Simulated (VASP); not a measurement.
The system is CoH4.

```xyz
10
Lattice="2.5133 0.0000 0.0000 -0.1893 2.5067 0.0000 -0.3624 -0.3730 9.6031" Properties=species:S:1:pos:R:3 pbc="T T T"
Co    0.3086    0.2943    7.2027
Co    1.6530    1.8394    2.4003
H     0.2137    1.5474    8.2237
H     0.3963    1.8395    3.4215
H     0.3964    1.8396    1.3791
H     0.2138    1.5476    6.1818
H     1.7478    0.5863    1.3794
H     1.5653    0.2942    6.1815
H     1.5652    0.2941    8.2239
H     1.7477    0.5861    3.4213
```

- Program: VASP 6.6.1
- Task: relaxation of cell and atoms
- Functional: PBE
- Potentials or basis: VASP PAW PBE potentials, release 64 (Co, H)
- Cutoff: 600 eV
- k mesh: 6 × 6 × 2
- Occupations: gaussian, width 0.1 eV
- Spin: no spin polarisation

At the start: pressure 3.2 GPa; volume 6.05 Å³/atom.

How do energy, volume and symmetry change on relaxing?

Over 5 steps the energy falls by 10.2 meV/atom and the volume is 6.26 Å³/atom (+3.4 %); space group P-1 (No. 2, to 0.1 Å) before and after.

The path:
```tsv
step	energy change (eV)	largest force (eV/Å)	pressure (GPa)	volume (Å³)
1	0.0000	0.0186	3.17	60.50
2	-0.0504	0.0771	0.81	61.55
3	-0.0774	0.1570	-2.65	63.20
4	-0.1007	0.0172	-0.87	62.70
5	-0.1015	0.0160	-0.41	62.59
```

Final structure:
```xyz
10
Lattice="2.5658 0.0888 0.0002 -0.1047 2.5651 0.0003 -0.3825 -0.3944 9.4961" Properties=species:S:1:pos:R:3 pbc="T T T"
Co    0.3258    0.3135    7.1226
Co    1.7527    1.9460    2.3739
H     0.2736    1.5960    8.1175
H     0.4696    1.9018    3.3687
H     0.4699    1.9014    1.3791
H     0.2732    1.5962    6.1280
H     1.8049    0.6635    1.3791
H     1.6089    0.3577    6.1278
H     1.6086    0.3581    8.1174
H     1.8053    0.6633    3.3685
```

Caveat: the k points lie up to 0.41 Å⁻¹ apart in the final cell, too coarse for converged energies and pressures of a metal; the run has no spin polarisation.

The PBE cell relaxation behind this (10 atoms in its input) needed 2 min of wall time on one MPI rank of Intel Xeon 6975P-C (Granite Rapids). The command was `mpirun -np 1 vasp_std > vasp.out`. The host was shared with other jobs.
